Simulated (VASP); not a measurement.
BAs: single point with PBE

The system is BAs.

```
B As
1.0
     3.37785    0.00000    0.00000
     1.68892    2.92530    0.00000
     1.68892    0.97510    2.75800
B As
1 1
Direct
  0.01734 0.99490 0.97714
  0.23491 0.20899 0.25233
```

```yaml
Program: VASP 6.6.1
Task: single point
Functional: PBE
Potentials_or_basis: VASP PAW PBE potentials, release 64 (B, As)
Cutoff: 500 eV
k_mesh: 5 × 5 × 5
Occupations: fermi-dirac, width 0.1 eV
Spin: no spin polarisation
```

| Quantity | Value |
| --- | --- |
| Pressure | 5.3 GPa |
| Largest force | 2.717 eV/Å |
| Band gap on the k mesh | zero (band 4 reaches 7.26 eV, above the bottom of band 5 at 7.10 eV) |

Forces in eV/Å, atoms in the order of the input:
```
B   -2.202 -1.327  0.877
As   2.202  1.327 -0.877
```

Stress tensor (GPa, compression positive):
```
6.69 4.78 4.70
4.78 0.93 2.78
4.70 2.78 8.41
```

Levels at points of the mesh, in eV from the Fermi level:
```csv
k point,band 1,band 2,band 3,band 4,band 5,band 6,band 7,band 8
"(0.00, 0.00, 0.00)",-16.29,-2.03,-0.70,0.27,1.56,2.24,3.36,3.81
```

Run time: 9.8 s on 1 thread of Intel(R) Xeon(R) Platinum 8559C (Emerald Rapids), on a shared host, peak memory 0.16 GiB.

Caveat: the k points lie up to 0.46 Å⁻¹ apart; forces of over 1 eV/Å act on the atoms, so gaps and moduli don't describe the material at rest.
